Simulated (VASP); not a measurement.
Crystal: Na.

```xyz
1
Lattice="-2.1125 2.1125 2.1125 2.1125 -2.1125 2.1125 2.1125 2.1125 -2.1125" Properties=species:S:1:pos:R:3 pbc="T T T"
Na    0.0000    0.0000    0.0000
```

```yaml
Program: VASP 6.6.1
Task: relaxation of cell and atoms
Functional: LDA
Potentials_or_basis: VASP PAW LDA potentials, release 64 (Na_pv)
Cutoff: 500 eV
k_mesh: 11 × 11 × 11
Occupations: fermi-dirac, width 0.1 eV
Spin: no spin polarisation
```

At the start: pressure -0.9 GPa; volume 37.71 Å³/atom.

Question: Where does the relaxation end?

Answer: Over 3 steps the energy falls by 14.0 meV/atom and the volume is 33.13 Å³/atom (-12.1 %); space group Im-3m (No. 229, to 0.1 Å) before and after.

The path:
```tsv
step	energy change (eV)	largest force (eV/Å)	pressure (GPa)	volume (Å³)
1	0.0000	0.0000	-0.93	37.71
2	-0.0061	0.0000	-0.74	36.53
3	-0.0140	0.0000	0.05	33.13
```

Final structure:
```yaml
crystal:
  lattice:
    - [-2.02334, 2.02334, 2.02334]
    - [2.02334, -2.02334, 2.02334]
    - [2.02334, 2.02334, -2.02334]
  atoms:
    - { symbol: Na, position: [0.00000, 0.00000, 0.00000] }
```

Cost: the LDA cell relaxation behind this needed 17 s (wall time) on one MPI rank of Intel Xeon 8481C. Launch command: `mpirun -np 1 vasp_std > vasp.out`. The host was shared with other jobs, which can slow a run.
